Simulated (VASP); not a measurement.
The system is SnAs2.

```xyz
3
Lattice="0.0000 3.4542 3.4542 3.4542 0.0000 3.4542 3.4542 3.4542 0.0000" Properties=species:S:1:pos:R:3 pbc="T T T"
Sn    0.0000    0.0000    0.0000
As    3.4542    3.4542    3.4542
As    1.7271    1.7271    1.7271
```

The cell was generated, and may not be a known phase.

| Item | Value |
| --- | --- |
| Program | VASP 6.6.1 |
| Task | relaxation of cell and atoms |
| Functional | PBE |
| Potentials or basis | VASP PAW PBE potentials, release 64 (Sn_d, As) |
| Cutoff | 600 eV |
| k mesh | 4 × 4 × 4 |
| Occupations | gaussian, width 0.1 eV |
| Spin | no spin polarisation |

At the start: pressure -3.1 GPa; volume 27.48 Å³/atom.

Problem. Where does the relaxation end?

Solution. Over 3 steps the energy falls by 18.4 meV/atom and the volume is 25.70 Å³/atom (-6.5 %); space group F-43m (No. 216, to 0.1 Å) before and after.

The path:
```tsv
step	energy change (eV)	largest force (eV/Å)	pressure (GPa)	volume (Å³)
1	0.0000	0.0000	-3.11	82.43
2	-0.0533	0.0000	0.66	76.22
3	-0.0551	0.0000	0.00	77.11
```

Final structure:
```yaml
crystal:
  lattice:
    - [0.00000, 3.37826, 3.37826]
    - [3.37826, 0.00000, 3.37826]
    - [3.37826, 3.37826, 0.00000]
  atoms:
    - { symbol: Sn, position: [0.00000, 0.00000, 0.00000] }
    - { symbol: As, position: [0.50000, 0.50000, 0.50000] }
    - { symbol: As, position: [0.25000, 0.25000, 0.25000] }
```

Caveat: the k points lie up to 0.40 Å⁻¹ apart in the final cell, too coarse for converged energies and pressures of a metal.

The PBE cell relaxation behind this (3 atoms in its input) took 32 s (wall time) on one MPI rank of Intel Xeon 6975P-C (Granite Rapids). Command: `mpirun -np 1 vasp_std > vasp.out`. The host was shared, so the time is rough.
